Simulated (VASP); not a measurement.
# Be5Se2S3 (an interface model) in VASP: further runs, part 2 of 2

VASP 6.6.1. Earlier steps stand in the parts before.

### 5 Single point, PBEsol+D3(BJ)

INCAR

```
  PREC = Accurate
  ENCUT = 520
  EDIFF = 1E-6
  ISMEAR = -1
  SIGMA = 0.05
  LREAL = Auto
  LASPH = T
  NELM = 100
  ALGO = Normal
  ISIF = 2
  LWAVE = F
  LCHARG = F
  GGA = PS
  IVDW = 12
  NBANDS = 56
```

KPOINTS

```
regular mesh
0
Gamma
  4 4 1
```

POSCAR

```
Be5Se2S3
1.0
    2.5644110000      2.5644110000      0.0000000000
   -2.5644110000      2.5644110000      0.0000000000
    0.0000000000      0.0000000000     24.1172790000
Be S Se
10 6 4
Direct
    0.0117140000      0.0014350000      0.0022210000
    0.9956440000      0.9687740000      0.1889690000
    0.9417320000      0.9976490000      0.3791140000
    0.9739260000      0.0107410000      0.5783580000
    0.9982710000      0.0013130000      0.7831660000
    0.5083380000      0.5198420000      0.0967870000
    0.4881290000      0.4695720000      0.2910500000
    0.5128720000      0.4905970000      0.4828380000
    0.5050920000      0.4958710000      0.6837680000
    0.4812320000      0.5174120000      0.8975860000
    0.4968140000      0.9881160000      0.0438970000
    0.4665170000      0.9960250000      0.2397250000
    0.5092550000      0.0140810000      0.4325690000
    0.9697880000      0.5128100000      0.1465360000
    0.9805680000      0.4995340000      0.3374360000
    0.9725710000      0.4515330000      0.5314400000
    0.4959040000      0.0300130000      0.6259950000
    0.5163880000      0.9861890000      0.8395840000
    0.0104850000      0.4919140000      0.7314120000
    0.9814870000      0.4736300000      0.9422870000
```

Potentials or basis: VASP PAW PBE potentials, release 64 (Be, S, Se).

The run is started by

```console
> cat potpaw_PBE.64/Be/POTCAR potpaw_PBE.64/S/POTCAR potpaw_PBE.64/Se/POTCAR > POTCAR
> mpirun -np 1 vasp_std > vasp.out
```

OUTCAR:

```text
PREC = Accurate
   ENCUT = 520
   EDIFF = 1E-6
   ISMEAR = -1
   LREAL = Auto
   LASPH = T
   NELM = 100
   ISIF = 2
   GGA = PS
   IVDW = 12
 IVDW          = 12

 ion  position               nearest neighbor table
   1  0.012  0.001  0.002-  11 2.03  11 2.12  20 2.24  20 2.40
   2  0.996  0.969  0.189-  14 1.95  12 2.10  14 2.22  12 2.28
   3  0.942  0.998  0.379-  13 2.03  15 2.07  15 2.08  13 2.43
   4  0.974  0.011  0.578-  16 1.96  17 2.08  17 2.22  16 2.32
   5  0.998  0.001  0.783-  19 2.17  18 2.22  19 2.23  18 2.32
   6  0.508  0.520  0.097-  14 2.06  11 2.12  14 2.29  11 2.31
[... 12 lines left out ...]
  19  0.010  0.492  0.731-   9 2.13   9 2.16   5 2.17   5 2.23
  20  0.981  0.474  0.942-  10 2.11  10 2.12   1 2.24   1 2.40

  LATTYP: Found a simple tetragonal cell.
 ALAT       =     3.6266248157
 C/A-ratio  =     6.6500617587

  Lattice vectors:

 A1 = (   2.5644110000,   2.5644110000,   0.0000000000)
 A2 = (  -2.5644110000,   2.5644110000,   0.0000000000)
 A3 = (   0.0000000000,   0.0000000000,  24.1172790000)

Analysis of symmetry for initial positions (statically):
=====================================================================
 Subroutine PRICEL returns:
 Original cell was already a primitive cell.

 Routine SETGRP: Setting up the symmetry group for a
 simple tetragonal supercell.

 Subroutine GETGRP returns: Found  1 space group operations
 (whereof  1 operations were pure point group operations)
 out of a pool of 16 trial point group operations.

The static configuration has the point symmetry C_1 .

Analysis of symmetry for dynamics (positions and initial velocities):
=====================================================================
 Subroutine PRICEL returns:
 Original cell was already a primitive cell.

 Routine SETGRP: Setting up the symmetry group for a
 simple tetragonal supercell.

 Subroutine GETGRP returns: Found  1 space group operations
 (whereof  1 operations were pure point group operations)
 out of a pool of 16 trial point group operations.

[... 146 lines left out ...]
   GGA     = PS    functional components
   LHFCALC =     F    Hartree Fock is set to
   AEXX    =    0.0000 exact exchange contribution
   IVDW    =    12    specifies the selected vdW correction
   LEPSILON=     F    determine dielectric tensor
   LRPA    =     F    only Hartree local field effects (RPA)
 non-spin polarized calculation
  energy-cutoff  :      520.00
  volume of cell :      317.20
 maximum number of plane-waves:      8580
 NGX is ok and might be reduce to    28

 number of electron      79.9999999 magnetization

 Free energy of the ion-electron system (eV)
  ---------------------------------------------------
  ext. energy  EPLUGINS =         0.00000000
  ---------------------------------------------------
  free energy    TOTEN  =       -98.99356667 eV

  energy without entropy =      -98.99356663  energy(sigma->0) =      -98.99356665

 E-fermi :   4.8603     XC(G=0):  -9.6339

 val. band max:        4.0827164531   @ k =   0.0000   0.0000   0.0000
 cond. band min:       5.6321024241   @ k =   0.0000   0.0000   0.0000
 fundamental gap:      1.5493859710
 Fermi energy:         4.8602502294

 k-point     1 :       0.0000    0.0000    0.0000
  band No.  band energies     occupation
      1     -10.4461      2.00000
      2     -10.0564      2.00000
      3      -9.8868      2.00000
      4      -9.7020      2.00000
      5      -9.4148      2.00000
      6      -9.0830      2.00000
[... 539 lines left out ...]
     51       8.8926      0.00000
     52       9.0563      0.00000
 [bands above 52 left out]

------------------------ aborting loop because EDIFF is reached ----------------------------------------

 Edisp (eV)   -4.69927

 E8    (eV) :    -2.7516

  FORCE on cell =-STRESS in cart. coord.  units (eV):
  Direction    XX          YY          ZZ          XY          YZ          ZX
  --------------------------------------------------------------------------------------
  -------------------------------------------------------------------------------------
  Total     -10.16439   -10.00210    -3.47542     1.47154    -0.28259     0.08033
  in kB     -51.34028   -50.52056   -17.55433     7.43273    -1.42737     0.40576
  external pressure =      -39.81 kB  Pullay stress =        0.00 kB

 VOLUME and BASIS-vectors are now :
 -----------------------------------------------------------------------------
  energy-cutoff  :      520.00
  volume of cell :      317.20
      direct lattice vectors                 reciprocal lattice vectors
     2.564411000  2.564411000  0.000000000     0.194976546  0.194976546  0.000000000
    -2.564411000  2.564411000  0.000000000    -0.194976546  0.194976546  0.000000000
     0.000000000  0.000000000 24.117279000     0.000000000  0.000000000  0.041464047

 POSITION                                       TOTAL-FORCE (eV/Angst)
 -----------------------------------------------------------------------------------
      0.02636      0.03372      0.05356        -0.140588     -0.672459     -1.224871
      0.06891      5.03758      4.55742        -1.336498      0.699207      1.372353
     -0.14339      4.97337      9.14320         0.476334      0.677085      1.118055
      2.47000      2.52509     13.94842         1.328694     -0.340241     -0.199142
      2.55661      2.56334     18.88783         0.545886      0.013635      0.795625
     -0.02950      2.63668      2.33424        -0.244261     -0.714314     -0.363631
[... 12 lines left out ...]
     -1.23458      1.28836     17.63967        -0.421382      0.019747      0.533825
      1.30235      3.73152     22.72540        -0.125757      0.541599      1.682324
 -----------------------------------------------------------------------------------
    total drift:                                0.003025      0.004702     -0.015383

  FREE ENERGIE OF THE ION-ELECTRON SYSTEM (eV)
  ---------------------------------------------------
  free  energy   TOTEN  =      -103.6928334285 eV

  energy  without entropy=     -103.6928333874  energy(sigma->0) =     -103.69283341
```

Run time: 12 min. Hardware: 1 thread of Intel Xeon 8259CL, shared host; peak memory 0.38 GiB.

Results:

| Item | Value |
| --- | --- |
| Free energy | -103.6928 eV |
| Pressure | -4.0 GPa |
| Largest force | 2.284 eV/Å |
| Band gap on the k mesh | 1.55 eV |
| Dispersion energy per atom | -0.235 eV |

Forces on the atoms (eV/Å):
```
Be  -0.141 -0.672 -1.225
Be  -1.336  0.699  1.372
Be   0.476  0.677  1.118
Be   1.329 -0.340 -0.199
Be   0.546  0.014  0.796
Be  -0.244 -0.714 -0.364
Be  -0.564  0.130 -0.592
Be  -0.590 -0.349 -0.352
Be  -0.266  0.466 -1.114
Be   0.480 -0.248 -1.512
S   -0.028  0.636  1.237
S    0.688  0.096  0.076
S   -0.182 -1.179  0.010
S    1.505 -0.453 -1.215
S    0.204 -0.082 -0.621
S   -0.676  2.025 -0.812
Se   0.154 -1.213  1.292
Se  -0.809 -0.053 -0.111
Se  -0.421  0.020  0.534
Se  -0.126  0.542  1.682
```

Stress tensor (GPa, compression positive):
```
-5.13  0.74  0.04
 0.74 -5.05 -0.14
 0.04 -0.14 -1.76
```

Caveat: the k points lie up to 0.43 Å⁻¹ apart; the PAW data sets were made with another functional, which shifts forces and pressure a little.

### 6 Single point, PBEsol

INCAR

```
SYSTEM = Be5Se2S3
PREC = Accurate
ENCUT = 520
EDIFF = 1E-7
ISMEAR = -1
SIGMA = 0.05
LREAL = Auto
LASPH = .TRUE.
NELM = 80
ALGO = Normal
ISIF = 2
LWAVE = .FALSE.
LCHARG = .FALSE.
GGA = PS
NBANDS = 56
```

KPOINTS

```
regular mesh
0
G
  4 4 1
  0 0 0
```

POSCAR is that of step 5.

Potentials or basis: VASP PAW PBE potentials, release 64 (Be, S, Se).

The run is started by

```console
> cat potpaw_PBE.64/Be/POTCAR potpaw_PBE.64/S/POTCAR potpaw_PBE.64/Se/POTCAR > POTCAR
> mpirun -np 1 vasp_std > vasp.out
```

OUTCAR:

```text
SYSTEM = Be5Se2S3
   PREC = Accurate
   ENCUT = 520
   EDIFF = 1E-7
   ISMEAR = -1
   LREAL = Auto
   LASPH = .TRUE.
   NELM = 80
   ISIF = 2
   GGA = PS

 ion  position               nearest neighbor table
   1  0.012  0.001  0.002-  11 2.03  11 2.12  20 2.24  20 2.40
   2  0.996  0.969  0.189-  14 1.95  12 2.10  14 2.22  12 2.28
   3  0.942  0.998  0.379-  13 2.03  15 2.07  15 2.08  13 2.43
   4  0.974  0.011  0.578-  16 1.96  17 2.08  17 2.22  16 2.32
   5  0.998  0.001  0.783-  19 2.17  18 2.22  19 2.23  18 2.32
   6  0.508  0.520  0.097-  14 2.06  11 2.12  14 2.29  11 2.31
[... 12 lines left out ...]
  19  0.010  0.492  0.731-   9 2.13   9 2.16   5 2.17   5 2.23
  20  0.981  0.474  0.942-  10 2.11  10 2.12   1 2.24   1 2.40

  LATTYP: Found a simple tetragonal cell.
 ALAT       =     3.6266248157
 C/A-ratio  =     6.6500617587

  Lattice vectors:

 A1 = (   2.5644110000,   2.5644110000,   0.0000000000)
 A2 = (  -2.5644110000,   2.5644110000,   0.0000000000)
 A3 = (   0.0000000000,   0.0000000000,  24.1172790000)

[... 199 lines left out ...]
 fundamental gap:      1.5493199321
 Fermi energy:         4.8603084697

 k-point     1 :       0.0000    0.0000    0.0000
  band No.  band energies     occupation
      1     -10.4462      2.00000
      2     -10.0564      2.00000
      3      -9.8867      2.00000
      4      -9.7020      2.00000
      5      -9.4147      2.00000
      6      -9.0830      2.00000
[... 539 lines left out ...]
     51       8.8926      0.00000
     52       9.0564      0.00000
 [bands above 52 left out]

------------------------ aborting loop because EDIFF is reached ----------------------------------------

  FORCE on cell =-STRESS in cart. coord.  units (eV):
  Direction    XX          YY          ZZ          XY          YZ          ZX
  --------------------------------------------------------------------------------------
  -------------------------------------------------------------------------------------
  Total       -5.4980078     -5.3356030      1.1745596      1.4771269     -0.2835797      0.0827174
  in kB      -27.7704148    -26.9501092      5.9326959      7.4609617     -1.4323601      0.4178051
  external PRESSURE =     -16.2626093 kB  Pullay stress =       0.0000000 kB

 VOLUME and BASIS-vectors are now :
 -----------------------------------------------------------------------------
  energy-cutoff  :      520.00
  volume of cell :      317.20
      direct lattice vectors                 reciprocal lattice vectors
     2.564411000  2.564411000  0.000000000     0.194976546  0.194976546  0.000000000
    -2.564411000  2.564411000  0.000000000    -0.194976546  0.194976546  0.000000000
     0.000000000  0.000000000 24.117279000     0.000000000  0.000000000  0.041464047

 POSITION                                       TOTAL-FORCE (eV/Angst)
 -----------------------------------------------------------------------------------
      0.02636      0.03372      0.05356        -0.140331     -0.672330     -1.223500
      0.06891      5.03758      4.55742        -1.336324      0.699366      1.372554
     -0.14339      4.97337      9.14320         0.476560      0.676918      1.116174
      2.47000      2.52509     13.94842         1.329661     -0.340614     -0.201880
      2.55661      2.56334     18.88783         0.545516      0.013824      0.796189
     -0.02950      2.63668      2.33424        -0.244122     -0.714799     -0.361448
[... 12 lines left out ...]
     -1.23458      1.28836     17.63967        -0.421788      0.019993      0.533521
      1.30235      3.73152     22.72540        -0.125515      0.541633      1.685227
 -----------------------------------------------------------------------------------
    total drift:                                0.002555      0.004651     -0.015366

  FREE ENERGIE OF THE ION-ELECTRON SYSTEM (eV)
  ---------------------------------------------------
  free  energy   TOTEN  =       -98.9935666253 eV

  energy  without entropy=      -98.9935665842  energy(sigma->0) =      -98.99356660
```

OSZICAR:

```text
N       E                     dE             d eps       ncg     rms          rms(c)
DAV:   1     0.347908480195E+03    0.34791E+03   -0.33121E+04  1120   0.123E+03
DAV:   2    -0.637503803437E+02   -0.41166E+03   -0.38813E+03  1456   0.212E+02
DAV:   3    -0.999211399403E+02   -0.36171E+02   -0.35848E+02  1448   0.696E+01
DAV:   4    -0.100769038166E+03   -0.84790E+00   -0.84546E+00  1424   0.125E+01
DAV:   5    -0.100788977029E+03   -0.19939E-01   -0.19924E-01  1408   0.190E+00    0.143E+01
DAV:   6    -0.994030012706E+02    0.13860E+01   -0.12064E+00  1392   0.402E+00    0.938E+00
DAV:   7    -0.990152309454E+02    0.38777E+00   -0.20718E+00  1440   0.509E+00    0.165E+00
DAV:   8    -0.989977079555E+02    0.17523E-01   -0.33025E-01  1328   0.212E+00    0.142E+00
DAV:   9    -0.989974016144E+02    0.30634E-03   -0.23178E-02  1400   0.509E-01    0.818E-01
DAV:  10    -0.989933327930E+02    0.40688E-02   -0.80949E-03  1416   0.342E-01    0.287E-01
DAV:  11    -0.989935902449E+02   -0.25745E-03   -0.44194E-03  1360   0.207E-01    0.217E-01
DAV:  12    -0.989935035702E+02    0.86675E-04   -0.31161E-04  1392   0.714E-02    0.819E-02
DAV:  13    -0.989935682422E+02   -0.64672E-04   -0.25935E-04  1416   0.546E-02    0.551E-02
DAV:  14    -0.989935732826E+02   -0.50404E-05   -0.37632E-05  1384   0.209E-02    0.664E-02
DAV:  15    -0.989935645000E+02    0.87826E-05   -0.25292E-05  1400   0.187E-02    0.209E-02
DAV:  16    -0.989935665678E+02   -0.20678E-05   -0.16701E-05  1304   0.129E-02    0.771E-03
DAV:  17    -0.989935666805E+02   -0.11274E-06   -0.59756E-07  1416   0.291E-03    0.731E-03
DAV:  18    -0.989935666253E+02    0.55176E-07   -0.11890E-07   848   0.137E-03
   1 F= -.98993567E+02 E0= -.98993567E+02  d E =-.411871E-07
```

Wall time 13 min (1 thread of Intel Xeon 8259CL, shared host); peak memory 0.38 GiB.

Results:

| Quantity | Value |
| --- | --- |
| Free energy | -98.9936 eV |
| Pressure | -1.6 GPa |
| Largest force | 2.287 eV/Å |
| Band gap on the k mesh | 1.55 eV |

Forces on the atoms (eV/Å):
```
Be  -0.140 -0.672 -1.224
Be  -1.336  0.699  1.373
Be   0.477  0.677  1.116
Be   1.330 -0.341 -0.202
Be   0.546  0.014  0.796
Be  -0.244 -0.715 -0.361
Be  -0.563  0.131 -0.592
Be  -0.591 -0.348 -0.354
Be  -0.266  0.466 -1.115
Be   0.479 -0.248 -1.509
S   -0.028  0.636  1.239
S    0.688  0.096  0.076
S   -0.183 -1.180  0.005
S    1.506 -0.454 -1.213
S    0.204 -0.081 -0.621
S   -0.676  2.026 -0.816
Se   0.155 -1.215  1.289
Se  -0.809 -0.054 -0.108
Se  -0.422  0.020  0.534
Se  -0.126  0.542  1.685
```

Caveat: the k points lie up to 0.43 Å⁻¹ apart; the PAW data sets were made with another functional, which shifts forces and pressure a little.

### 7 Summary

| level | k mesh | gap on the mesh (eV) | pressure (GPa) | largest force (eV/Å) |
| --- | --- | --- | --- | --- |
| PBE | 1 × 1 × 1 | - | 24.6 | 1.97 |
| PBEsol | 1 × 1 × 2 | 1.24 | 23.0 | 1.88 |
| PBEsol | 4 × 4 × 1 | 1.55 | -1.6 | 2.29 |
| PBEsol+D3(BJ) | 4 × 4 × 1 | 1.55 | -4.0 | 2.28 |

Alike in all rows: task single point; potentials or basis VASP PAW PBE potentials, release 64 (Be, S, Se); no spin polarisation; cell as given; cutoff (eV) 520; smearing fermi-dirac 0.05 eV.

Caveats: all runs use coarse meshes; the PAW data sets were made with another functional, which shifts forces and pressure a little (at least some runs).

Absolute energies hang on the potentials; compare differences alone.
